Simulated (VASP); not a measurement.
Crystal: CsCl.

```
Cs Cl
1.0
     0.00000    3.50655    3.50655
     3.50655    0.00000    3.50655
     3.50655    3.50655    0.00000
Cs Cl
1 1
Cartesian
  0.0000 0.0000 0.0000
  3.5066 3.5066 3.5066
```

Program: VASP 6.6.1. Alike in all runs: task single point; cell as given; cutoff (eV) 500.

Q: Order these runs on this cell by their pressure, lowest first.
A. level PBE; potentials or basis VASP PAW PBE potentials, release 64 (Cs_sv, Cl); spin off; k mesh 3 × 3 × 3; smearing gaussian 0.1 eV
B. level PBE; potentials or basis VASP PAW PBE potentials, release 64 (Cs_sv, Cl); spin collinear, ferromagnetic start; k mesh 1 × 1 × 1; smearing fermi-dirac 0.1 eV
C. level LDA; potentials or basis VASP PAW LDA potentials, release 64 (Cs_sv, Cl); spin off; k mesh 2 × 2 × 2; smearing gaussian 0.1 eV

A: C (-1.6 GPa), A (0.4 GPa), B (8.0 GPa).

Caveats: all runs use coarse meshes.

Timing: 3 timed runs behind this (inputs of 2 atoms) took 4.3 to 9 s of wall time each, on one MPI rank of Intel Xeon 6975P-C (Granite Rapids). The hosts were shared with other jobs, which can slow a run.
